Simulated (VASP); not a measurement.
Here is a VASP 6.6.1 calculation.

File INCAR:

```
SYSTEM = Si2W
  PREC = Accurate
  ENCUT = 520
  EDIFF = 1E-8
  ISMEAR = -1
  SIGMA = 0.05
  LREAL = .False.
  LASPH = .True.
  NELM = 80
  ALGO = Normal
  ISIF = 2
  LWAVE = .False.
  LCHARG = .False.
  GGA = CA
  IBRION = 8
  NSW = 1
```

The input KPOINTS:

```
regular mesh
0
Gamma
  10 10 10
  0 0 0
```

File POSCAR:

```
Si2W
1.0
   -1.6069000000      1.6069000000      3.9149500000
    1.6069000000     -1.6069000000      3.9149500000
    1.6069000000      1.6069000000     -3.9149500000
W Si
1 2
Direct
    0.0000000000      0.0000000000      0.0000000000
    0.6653000000      0.6653000000      0.0000000000
    0.3347000000      0.3347000000      0.0000000000
```

Potentials or basis: VASP PAW LDA potentials, release 64 (W_sv, Si).

Launch:

```console
$ cat potpaw_LDA.64/W_sv/POTCAR potpaw_LDA.64/Si/POTCAR > POTCAR
$ mpirun -np 1 vasp_std > vasp.out
```

Q: Predict the highest phonon frequency at Γ.

A: 425 cm⁻¹.

Phonon frequencies in cm⁻¹ (negative: imaginary):
| q point | frequencies |
| --- | --- |
| (0.000, 0.000, 0.000) | 0 0 0 250 250 293 325 325 425 |

Caveat: the cell stands under pressure or tension, which shifts response properties.

Time and hardware: the LDA phonon run behind this took 12 min of wall time on one MPI rank of AMD EPYC 9R14 (Zen 4). The host was shared with other jobs.
